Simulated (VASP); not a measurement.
Wanted: the native input for a VASP 6.6.1 run.

```yaml
Task: single point
Functional: r2SCAN
Potentials_or_basis: VASP PAW PBE potentials, release 64 (Cr_sv)
Cutoff: 770 eV
k_mesh: 18 × 18 × 18
Occupations: gaussian, width 0.1 eV
Spin: no spin polarisation
Dipole_correction: no
Further_INCAR_settings: ALGO = Normal; EDIFF = 1e-06; NBANDS = 21
```

Cr:

```xyz
2
Lattice="0.0000 2.5198 2.5198 2.5198 0.0000 2.5198 2.5198 2.5198 0.0000" Properties=species:S:1:pos:R:3 pbc="T T T"
Cr    0.0000    0.0000    0.0000
Cr    1.2599    1.2599    1.2599
```

This isn't the form of Cr at room conditions, which is bcc.

The input as run:

POSCAR

```
Cr
1.0
    0.0000000000      2.5198107137      2.5198107137
    2.5198107137      0.0000000000      2.5198107137
    2.5198107137      2.5198107137      0.0000000000
Cr
2
Direct
    0.0000000000      0.0000000000      0.0000000000
    0.2500000000      0.2500000000      0.2500000000
```

INCAR.step1

```
SYSTEM = Cr
PREC = Accurate
ENCUT = 770
ISMEAR = 0
SIGMA = 0.1
LREAL = .False.
LASPH = .True.
NELM = 120
NBANDS = 21
GGA = PE
ALGO = Normal
EDIFF = 1E-5
LWAVE = .True.
LCHARG = .False.
GGA_COMPAT = .False.
```

INCAR.step2

```
SYSTEM = Cr
PREC = Accurate
ENCUT = 770
EDIFF = 1E-6
ISMEAR = 0
SIGMA = 0.1
LREAL = .False.
LASPH = .True.
NELM = 120
ALGO = Normal
ISIF = 2
LWAVE = .False.
LCHARG = .False.
METAGGA = R2SCAN
LMIXTAU = .True.
NBANDS = 21
ISTART = 1
GGA_COMPAT = .False.
```

KPOINTS

```
Automatic mesh
0
Gamma
  18 18 18
  0 0 0
```

Potentials or basis: VASP PAW PBE potentials, release 64 (Cr_sv).

Launch:

```console
$ cat potpaw_PBE.64/Cr_sv/POTCAR > POTCAR
$ cp INCAR.step1 INCAR
$ mpirun -np 1 vasp_std > vasp.out
$ cp INCAR.step2 INCAR
$ mpirun -np 1 vasp_std > vasp.out
```

Results of the run:

```json
{"Pressure": "0.0 GPa", "Band gap on the k mesh": "zero (bands 14 and 15 overlap by 0.72 eV)"}
```

Caveat: the PAW data sets were made with another functional, which shifts forces and pressure a little; the run has no spin polarisation.

Wall time 8 min on 1 thread of Intel(R) Xeon(R) Platinum 8488C (Sapphire Rapids), on a shared host, peak memory 0.32 GiB.
